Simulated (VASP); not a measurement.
Input of a VASP 6.6.1 run:

Contents of INCAR:

```
PREC = Accurate
ENCUT = 520
EDIFF = 1E-6
ISMEAR = 0
SIGMA = 0.1
LREAL = False
LASPH = True
NELM = 60
ALGO = Normal
ISIF = 2
LWAVE = False
LCHARG = False
GGA = PE
NBANDS = 18
```

KPOINTS

```
Automatic mesh
0
Gamma
  16 16 16
```

POSCAR

```
FeC3
1.0
    3.0803763141      0.0000000000      0.0000000000
    0.0000000000      3.0803763141      0.0000000000
    0.0000000000      0.0000000000      3.0803763141
Fe C
1 3
Direct
    0.0000000000      0.0000000000      0.0000000000
    0.0000000000      0.5000000000      0.5000000000
    0.5000000000      0.0000000000      0.5000000000
    0.5000000000      0.5000000000      0.0000000000
```

Potentials or basis: VASP PAW PBE potentials, release 64 (Fe, C).

The run is started by

```bash
$ cat potpaw_PBE.64/Fe/POTCAR potpaw_PBE.64/C/POTCAR > POTCAR
$ mpirun -np 1 vasp_std > vasp.out
```

(1) What does it give for the pressure?

(2) What does it give for the band gap on the k mesh?

Answers

(1) 1.0 GPa.

(2) zero (bands 10 and 11 overlap by 0.99 eV).

Caveat: the run has no spin polarisation.

The PBE single point behind this (4 atoms in its input) took 25 s of wall time on one MPI rank of Intel Xeon 6975P-C (Granite Rapids). The host was shared with other jobs, which can slow a run.
